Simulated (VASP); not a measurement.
# Ge3P5 (R3m) in VASP: a series of runs, part 2 of 2

VASP 6.6.1. The steps go on from the part before.

## Step 3: Single point, PBE

This run uses another cell than the first one, of 17.83 Å³/atom.

The input, INCAR:

```
SYSTEM = Ge3P5
  PREC = Accurate
  ENCUT = 520
  EDIFF = 1E-7
  ISMEAR = 0
  SIGMA = 0.1
  LREAL = .False.
  LASPH = .True.
  NELM = 100
  ALGO = Normal
  ISIF = 2
  LWAVE = .False.
  LCHARG = .True.
  GGA = PE
  LELF = .True.
  LVHAR = .True.
  NBANDS = 44
```

The input, KPOINTS:

```
regular mesh
0
Gamma
  6 6 6
  0 0 0
```

The input, POSCAR:

```
Ge3P5
1.0
    3.6074442279      2.0827588961      3.1642558414
   -3.6074442279      2.0827588961      3.1642558414
    0.0000000000     -4.1655177921      3.1642558414
Ge P
3 5
Direct
    0.7714873762      0.2623139407      0.2623139407
    0.2623139407      0.7714873762      0.2623139407
    0.2623139407      0.2623139407      0.7714873762
    0.7389729639      0.7389729639      0.2092689150
    0.2371722727      0.2371722727      0.2371722727
    0.7794976269      0.7794976269      0.7794976269
    0.7389729639      0.2092689150      0.7389729639
    0.2092689150      0.7389729639      0.7389729639
```

Potentials or basis: VASP PAW PBE potentials, release 64 (Ge_d, P).

Command:

```
$ cat potpaw_PBE.64/Ge_d/POTCAR potpaw_PBE.64/P/POTCAR > POTCAR
$ mpirun -np 1 vasp_std > vasp.out
```

OUTCAR:

```text
SYSTEM = Ge3P5
   PREC = Accurate
   ENCUT = 520
   EDIFF = 1E-7
   ISMEAR = 0
   LREAL = .False.
   LASPH = .True.
   NELM = 100
   ISIF = 2
   GGA = PE

 ion  position               nearest neighbor table
   1  0.771  0.262  0.262-   5 2.43   7 2.49   4 2.49   7 2.78   4 2.78   5 2.81
   2  0.262  0.771  0.262-   5 2.43   8 2.49   4 2.49   8 2.78   4 2.78   5 2.81
   3  0.262  0.262  0.771-   5 2.43   7 2.49   8 2.49   8 2.78   7 2.78   5 2.81
   4  0.739  0.739  0.209-   6 2.25   2 2.49   1 2.49   1 2.78   2 2.78
   5  0.237  0.237  0.237-   3 2.43   2 2.43   1 2.43   3 2.81   1 2.81   2 2.81
[... 1343 lines left out ...]
  Total       -0.1005592     -0.1005592     -0.0483113     -0.0000000     -0.0000000      0.0000000
  in kB       -1.1294597     -1.1294597     -0.5426221     -0.0000000     -0.0000000      0.0000000
  external PRESSURE =      -0.9338472 kB  Pullay stress =       0.0000000 kB

 VOLUME and BASIS-vectors are now :
 -----------------------------------------------------------------------------
  energy-cutoff  :      520.00
  volume of cell :      142.65
      direct lattice vectors                 reciprocal lattice vectors
     3.607444228  2.082758896  3.164255841     0.138602281  0.080022064  0.105343357
    -3.607444228  2.082758896  3.164255841    -0.138602281  0.080022064  0.105343357
     0.000000000 -4.165517792  3.164255841     0.000000000 -0.160044129  0.105343357

 POSITION                                       TOTAL-FORCE (eV/Angst)
 -----------------------------------------------------------------------------------
      1.83681      1.06049      4.10124         0.000734      0.000424      0.011943
     -1.83681      1.06049      4.10124        -0.000734      0.000424      0.011943
      0.00000     -2.12097      4.10124         0.000000     -0.000848      0.011943
      0.00000      2.20649      5.33878         0.000000      0.024436     -0.021741
      0.00000      0.00000      2.25142         0.000000     -0.000000     -0.014315
      0.00000      0.00000      7.39959         0.000000      0.000000      0.043710
      1.91088     -1.10325      5.33878         0.021162     -0.012218     -0.021741
     -1.91088     -1.10325      5.33878        -0.021162     -0.012218     -0.021741
 -----------------------------------------------------------------------------------
    total drift:                                0.000000      0.000003      0.001604

  FREE ENERGIE OF THE ION-ELECTRON SYSTEM (eV)
  ---------------------------------------------------
  free  energy   TOTEN  =       -39.9963450336 eV

  energy  without entropy=      -39.9861352997  energy(sigma->0) =      -39.99124017
```

Run time: 1.9 min. Hardware: 1 thread of Intel Xeon 6975P-C (Granite Rapids), shared host; peak memory 0.32 GiB.

Results:

| Property | Result |
| --- | --- |
| Free energy | -39.9963 eV |
| Pressure | -0.1 GPa |
| Largest force | 0.044 eV/Å |
| Band gap on the k mesh | zero (an odd number of electrons rules out a gap without spin polarisation) |

Forces on the atoms (eV/Å):
```
Ge   0.001  0.000  0.012
Ge  -0.001  0.000  0.012
Ge   0.000 -0.001  0.012
P    0.000  0.024 -0.022
P    0.000  0.000 -0.014
P    0.000  0.000  0.044
P    0.021 -0.012 -0.022
P   -0.021 -0.012 -0.022
```

Caveat: an odd number of electrons without spin polarisation forces a metal; a magnetic or distorted state may lie lower.

## Step 4: Single point, PBE

This run uses another cell than the first one, of 17.83 Å³/atom.

The input, INCAR:

```
SYSTEM = Ge3P5
  ALGO = Normal
  EDIFF = 1E-7
  ENCUT = 520
  GGA = PE
  ISIF = 2
  ISMEAR = 0
  LASPH = .True.
  LCHARG = .True.
  LELF = .True.
  LREAL = .False.
  LVHAR = .True.
  LWAVE = .False.
  NBANDS = 44
  NELM = 60
  PREC = Accurate
  SIGMA = 0.2
```

The input, KPOINTS:

```
k-points
0
Gamma
  6 6 6
  0 0 0
```

POSCAR is that of step 3.

Command:

```
$ cat potpaw_PBE.64/Ge_d/POTCAR potpaw_PBE.64/P/POTCAR > POTCAR
$ mpirun -np 1 vasp_std > vasp.out
```

Wall time 1.9 min (1 thread of Intel Xeon 6975P-C (Granite Rapids), shared host); peak memory 0.31 GiB.

The run converged. Its results:

- Free energy: -40.0112 eV
- Pressure: 0.0 GPa
- Largest force: 0.055 eV/Å
- Band gap on the k mesh: zero (an odd number of electrons rules out a gap without spin polarisation)

Forces in eV/Å, atoms in the order of the input:
```
Ge  -0.006 -0.003  0.018
Ge   0.006 -0.003  0.018
Ge   0.000  0.007  0.018
P    0.000  0.018 -0.031
P    0.000  0.000 -0.018
P    0.000  0.000  0.055
P    0.016 -0.009 -0.031
P   -0.016 -0.009 -0.031
```

Stress tensor (GPa, compression positive):
```
-0.05  0.00  0.00
 0.00 -0.05  0.00
 0.00  0.00  0.05
```

Levels at points of the mesh, in eV from the Fermi level:
| k point | band 31 | band 32 | band 33 | band 34 | band 35 | band 36 | band 37 | band 38 |
| --- | --- | --- | --- | --- | --- | --- | --- | --- |
| (0.00, 0.00, 0.00) | -3.29 | -1.82 | -1.42 | -1.07 | -1.07 | 1.82 | 1.93 | 1.93 |
| (0.50, 0.00, 0.00) | -2.25 | -1.66 | -0.95 | 0.15 | 0.80 | 2.39 | 2.42 | 2.81 |
| (0.50, 0.50, 0.00) | -1.01 | -0.97 | -0.22 | 0.25 | 0.74 | 1.87 | 2.21 | 2.66 |
| (0.50, 0.50, 0.50) | -0.68 | 0.14 | 1.08 | 1.08 | 1.21 | 1.33 | 1.33 | 1.46 |

Caveat: an odd number of electrons without spin polarisation forces a metal; a magnetic or distorted state may lie lower.

## Step 5: Overview

| task | cell | k mesh | cutoff (eV) | smearing | gap on the mesh (eV) | pressure (GPa) | largest force (eV/Å) |
| --- | --- | --- | --- | --- | --- | --- | --- |
| relaxation of cell and atoms | relaxed from a = 5.364 Å, angles 82.2°, 8 atoms, atomic positions A | 3 × 3 × 3 | 600 | gaussian 0.2 eV | none | -0.1 | 0.05 |
| single point | a = 5.231 Å, angles 87.2°, 8 atoms, atomic positions B | 6 × 6 × 6 | 520 | gaussian 0.1 eV | none | -0.1 | 0.04 |
| single point | a = 5.231 Å, angles 87.2°, 8 atoms, atomic positions B | 6 × 6 × 6 | 520 | gaussian 0.2 eV | none | 0.0 | 0.06 |

Alike in all rows: level PBE; potentials or basis VASP PAW PBE potentials, release 64 (Ge_d, P); no spin polarisation.

Caveats: some runs use coarse meshes; an odd number of electrons without spin polarisation forces a metal; a magnetic or distorted state may lie lower; the relaxation stopped at a loose force limit of 0.08 eV/Å, so its end isn't a converged minimum (at least some runs).

Total energies depend on the potentials used, so only differences within one code and one set of settings carry meaning.
